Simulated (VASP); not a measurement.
# Sb in VASP: electric field gradients with PBE

Aim: the electric field gradients of Sb with PBE.

Program: VASP 6.6.1. These are calculated values, not measurements. Logs are shortened: lines on timing, memory, paths and dates and some standing lists are left out, and cuts for length are marked.

### Step 1. The cell of the first run

The cell holds a slab with vacuum, 2 atoms: a = 4.124 Å, b = 4.124 Å, c = 17.633 Å, α = 90.00°, β = 90.00°, γ = 120.00°.

### Step 2. Electric field gradients, PBE

File INCAR:

```
ALGO = Normal ; DIPOL = 0.5 0.5 0.500
EDIFF = 1E-8 ; ENCUT = 400
GGA = PE ; GGA_COMPAT = F
IDIPOL = 3 ; ISIF = 2
ISMEAR = -1 ; LASPH = T
LCHARG = F ; LDIPOL = T
LEFG = T ; LREAL = F
LWAVE = F ; NBANDS = 12
NELM = 120 ; NELMDL = -8
PREC = Accurate ; SIGMA = 0.05
```

File KPOINTS:

```
k-points
0
Gamma
  12 12 1
```

File POSCAR:

```
Sb
1.0
    4.1241789107      0.0000000000      0.0000000000
   -2.0620894553      3.5716437064      0.0000000000
    0.0000000000      0.0000000000     17.6330000000
Sb
2
Direct
    0.3333333333      0.6666666667      0.4536948286
    0.6666666667      0.3333333333      0.5463051714
```

Potentials or basis: VASP PAW PBE potentials, release 64 (Sb).

The run is started by

```console
cat potpaw_PBE.64/Sb/POTCAR > POTCAR
mpirun -np 1 vasp_std > vasp.out
```

OUTCAR:

```text
EDIFF = 1E-8
   ENCUT = 400
   GGA = PE
   ISIF = 2
   ISMEAR = -1
   LASPH = T
   LREAL = F
   NELM = 120
   NELMDL = -8
   PREC = Accurate

 ion  position               nearest neighbor table
   1  0.333  0.667  0.454-   2 2.89   2 2.89   2 2.89
   2  0.667  0.333  0.546-   1 2.89   1 2.89   1 2.89

  LATTYP: Found a hexagonal cell.
 ALAT       =     4.1241789107
 C/A-ratio  =     4.2755177168

  Lattice vectors:

 A1 = (   4.1241789107,   0.0000000000,   0.0000000000)
 A2 = (  -2.0620894553,   3.5716437064,   0.0000000000)
 A3 = (   0.0000000000,   0.0000000000,  17.6330000000)

Analysis of symmetry for initial positions (statically):
=====================================================================
 Subroutine PRICEL returns:
 Original cell was already a primitive cell.

 Routine SETGRP: Setting up the symmetry group for a
 hexagonal supercell.

 Subroutine GETGRP returns: Found 12 space group operations
 (whereof 12 operations were pure point group operations)
 out of a pool of 24 trial point group operations.

The static configuration has the point symmetry D_3d.

Analysis of symmetry for dynamics (positions and initial velocities):
=====================================================================
 Subroutine PRICEL returns:
 Original cell was already a primitive cell.

 Routine SETGRP: Setting up the symmetry group for a
 hexagonal supercell.

 Subroutine GETGRP returns: Found 12 space group operations
 (whereof 12 operations were pure point group operations)
 out of a pool of 24 trial point group operations.

The dynamic configuration has the point symmetry D_3d.

 Subroutine INISYM returns: Found 12 space group operations
 (whereof 12 operations are pure point group operations),
 and found     1 'primitive' translations

----------------------------------------------------------------------------------------

                                     Primitive cell

  volume of cell :     259.7358

  direct lattice vectors                    reciprocal lattice vectors
     4.124178911  0.000000000  0.000000000     0.242472507  0.139991567  0.000000000
    -2.062089455  3.571643706  0.000000000     0.000000000  0.279983134  0.000000000
     0.000000000  0.000000000 17.633000000     0.000000000  0.000000000  0.056711847

  length of vectors
     4.124178911  4.124178911 17.633000000     0.279983134  0.279983134  0.056711847

  position of ions in fractional coordinates (direct lattice)
     0.333333333  0.666666667  0.453694829
     0.666666667  0.333333333  0.546305171

  ion indices of the primitive-cell ions
   primitive index   ion index
                 1           1
                 2           2

----------------------------------------------------------------------------------------

 KPOINTS: k-points

Automatic generation of k-mesh.
 Grid dimensions read from file:
 generate k-points for:   12   12    1

 Generating k-lattice:

  Cartesian coordinates                     Fractional coordinates (reciprocal lattice)
     0.020206042  0.011665964  0.000000000     0.083333333 -0.000000000  0.000000000
     0.000000000  0.023331928  0.000000000     0.000000000  0.083333333  0.000000000
     0.000000000  0.000000000  0.056711847     0.000000000  0.000000000  1.000000000

  Length of vectors
     0.023331928  0.023331928  0.056711847

  Shift w.r.t. Gamma in fractional coordinates (k-lattice)
     0.000000000  0.000000000  0.000000000

 Subroutine IBZKPT returns following result:
 ===========================================

 Found     19 irreducible k-points:

 Following reciprocal coordinates:
            Coordinates               Weight
  0.000000  0.000000  0.000000      1.000000
  0.083333  0.000000  0.000000      6.000000
[... 28 lines left out ...]
   ICHARG =      2    charge: 1-file 2-atom 10-const
   ISPIN  =      1    spin polarized calculation?
   LNONCOLLINEAR =      F non collinear calculations
   LSORBIT =      F    spin-orbit coupling
   LASPH  =      T    aspherical Exc in radial PAW
   ENCUT  =  400.0 eV  29.40 Ry    5.42 a.u.   6.73  6.73 28.75*2*pi/ulx,y,z
   NELM   =    120;   NELMIN=  2; NELMDL= -8     # of ELM steps
   EDIFF  = 0.1E-07   stopping-criterion for ELM
   LREAL  =      F    real-space projection
   EDIFFG = 0.1E-06   stopping-criterion for IOM
   NSW    =      0    number of steps for IOM
   IBRION =     -1    ionic relax: 0-MD 1-quasi-New 2-CG
   NFREE  =      0    steps in history (QN), initial steepest desc. (CG)
   ISIF   =      2    stress and relaxation
   ISYM   =      2    0-nonsym 1-usesym 2-fastsym
   POTIM  = 0.5000    time-step for ionic-motion
   TEBEG  =    0.0;   TEEND  =   0.0 temperature during run
   PSTRESS=    0.0 pullay stress
   NELECT =      10.0000    total number of electrons
   NUPDOWN=      -1.0000    fix difference up-down
   EMIN   =  10.00;   EMAX   =-10.00  energy-range for DOS
   EFERMI =   0.00;   METHOD = LEGACY
   ISMEAR =    -1;   SIGMA  =   0.05  broadening in eV -4-tet -1-fermi 0-gaus
   EFERMI_NEDOS =   21; number of points for ismear=-14 and -15
   IALGO  =     38    algorithm
   IMIX   =      4    mixing-type and parameters
     AMIX     =   0.40;   BMIX     =  1.00
     AMIX_MAG =   1.60;   BMIX_MAG =  1.00
  volume/ion in A,a.u.               =     129.87       876.39
  Fermi-wavevector in a.u.,A,eV,Ry     =   0.552795  1.044631  4.157702  0.305582
  Thomas-Fermi vector in A             =   1.585390
   LORBIT       =      0    0 simple, 1 ext, 2 COOP (PROOUT), +10 PAW based schemes
   GGA     = PE    functional components
   LHFCALC =     F    Hartree Fock is set to
   AEXX    =    0.0000 exact exchange contribution
   IVDW    =     0    specifies the selected vdW correction
   LEPSILON=     F    determine dielectric tensor
   LRPA    =     F    only Hartree local field effects (RPA)
 non-spin polarized calculation
  energy-cutoff  :      400.00
  volume of cell :      259.74
 maximum number of plane-waves:      4749
 NGX is ok and might be reduce to    28
   NGX = 13   NGY = 13   NGZ = 57

 number of electron      10.0000001 magnetization

 dipolmoment           0.000000      0.000000     -0.000000 electrons x Angstroem

 Free energy of the ion-electron system (eV)
  ---------------------------------------------------
  ext. energy  EPLUGINS =         0.00000000
  ---------------------------------------------------
  free energy    TOTEN  =        -8.10628033 eV

  energy without entropy =       -8.10628018  energy(sigma->0) =       -8.10628025

 E-fermi :  -1.6000     XC(G=0):  -3.0336

 val. band max:       -2.2295455768   @ k =   0.0000   0.0000   0.0000
 cond. band min:      -0.9081777145   @ k =   0.3333   0.0000   0.0000
 fundamental gap:      1.3213678623
 Fermi energy:        -1.5999953636

 k-point     1 :       0.0000    0.0000    0.0000
  band No.  band energies     occupation
      1     -13.4654      2.00000
      2      -8.4598      2.00000
      3      -2.7513      2.00000
      4      -2.2295      1.99999
      5      -2.2295      1.99999
      6      -0.6745      0.00000
      7       0.5790      0.00000
      8       0.5790      0.00000
      9       2.1602      0.00000
     10       2.3170      0.00000
     11       3.4514      0.00000
     12       4.1851      0.00000
[... 256 lines left out ...]
 k-point    19 :       0.3333    0.3333    0.0000
  band No.  band energies     occupation
      1     -10.6776      2.00000
      2     -10.6776      2.00000
      3      -5.7102      2.00000
      4      -3.9612      2.00000
      5      -3.9612      2.00000
      6      -0.6526      0.00000
      7       1.4100      0.00000
      8       1.4100      0.00000
      9       4.4183      0.00000
     10       5.0450      0.00000
     11       5.0450      0.00000
     12       5.5155      0.00000

------------------------ aborting loop because EDIFF is reached ----------------------------------------

 vacuum level on the upper side and lower side of the slab       (xc-potential included)        -0.065        -0.065

  FORCE on cell =-STRESS in cart. coord.  units (eV):
  Direction    XX          YY          ZZ          XY          YZ          ZX
  --------------------------------------------------------------------------------------
  -------------------------------------------------------------------------------------
  Total        0.0148650      0.0148650      0.1366732      0.0000000      0.0000000      0.0000000
  in kB        0.0916945      0.0916945      0.8430673      0.0000000      0.0000000      0.0000000
  external PRESSURE =       0.3421521 kB  Pullay stress =       0.0000000 kB

 VOLUME and BASIS-vectors are now :
 -----------------------------------------------------------------------------
  energy-cutoff  :      400.00
  volume of cell :      259.74
      direct lattice vectors                 reciprocal lattice vectors
     4.124178911  0.000000000  0.000000000     0.242472507  0.139991567  0.000000000
    -2.062089455  3.571643706  0.000000000     0.000000000  0.279983134  0.000000000
     0.000000000  0.000000000 17.633000000     0.000000000  0.000000000  0.056711847

 POSITION                                       TOTAL-FORCE (eV/Angst)
 -----------------------------------------------------------------------------------
     -0.00000      2.38110      8.00000         0.000000     -0.000000     -0.086589
      2.06209      1.19055      9.63300        -0.000000      0.000000      0.086589
 -----------------------------------------------------------------------------------
    total drift:                               -0.000000     -0.000000      0.000000

  FREE ENERGIE OF THE ION-ELECTRON SYSTEM (eV)
  ---------------------------------------------------
  free  energy   TOTEN  =        -8.1062803288 eV

  energy  without entropy=       -8.1062801760  energy(sigma->0) =       -8.10628025

 Electric field gradients (V/A^2)
---------------------------------------------------------------------
 ion       V_xx      V_yy      V_zz      V_xy      V_xz      V_yz
---------------------------------------------------------------------
   1      60.476    60.476  -120.951    -0.000    -0.000     0.000
   2      60.476    60.476  -120.951    -0.000    -0.000     0.000
---------------------------------------------------------------------

 Electric field gradients after diagonalization (V/A^2)
 (convention: |V_zz| > |V_xx| > |V_yy|)
----------------------------------------------------------------------
 ion       V_xx      V_yy      V_zz     asymmetry (V_yy - V_xx)/ V_zz
----------------------------------------------------------------------
   1      60.476    60.475  -120.951       0.000
   2      60.476    60.475  -120.951       0.000
----------------------------------------------------------------------

           NMR quadrupolar parameters

 Cq : quadrupolar parameter    Cq=e*Q*V_zz/h
 eta: asymmetry parameters     (V_yy - V_xx)/ V_zz
 Q  : nuclear electric quadrupole moment in mb (millibarn)
----------------------------------------------------------------------
 ion       Cq(MHz)       eta       Q (mb)
----------------------------------------------------------------------
   1      -0.292       0.000       1.000
   2      -0.292       0.000       1.000
----------------------------------------------------------------------

 vacuum level on the upper side and lower side of the slab         2.605         2.605
```

Wall time 2.7 min (1 thread of Intel Xeon (Emerald Rapids), shared host); peak memory 0.27 GiB.

What came out:

| Item | Value |
| --- | --- |
| Free energy | -8.1063 eV |
| Largest force | 0.087 eV/Å |
| Band gap on the k mesh | 1.32 eV (least direct gap 1.55 eV) |
| Largest electric field gradient by atom | Sb -121.0 V/Å² |

Forces on the atoms (eV/Å):
```
Sb   0.000  0.000 -0.087
Sb   0.000  0.000  0.087
```

Electric field gradients, principal values (V/Å²):
```csv
atom,least,middle,greatest (by size)
1 Sb,60.475,60.476,-120.951
2 Sb,60.475,60.476,-120.951
```

Caveat: without QUAD_EFG the Cq values of the log hold for a quadrupole moment of 1 mb, not for the nuclei; spin-orbit coupling is left out, which moves the levels of the heavy elements.
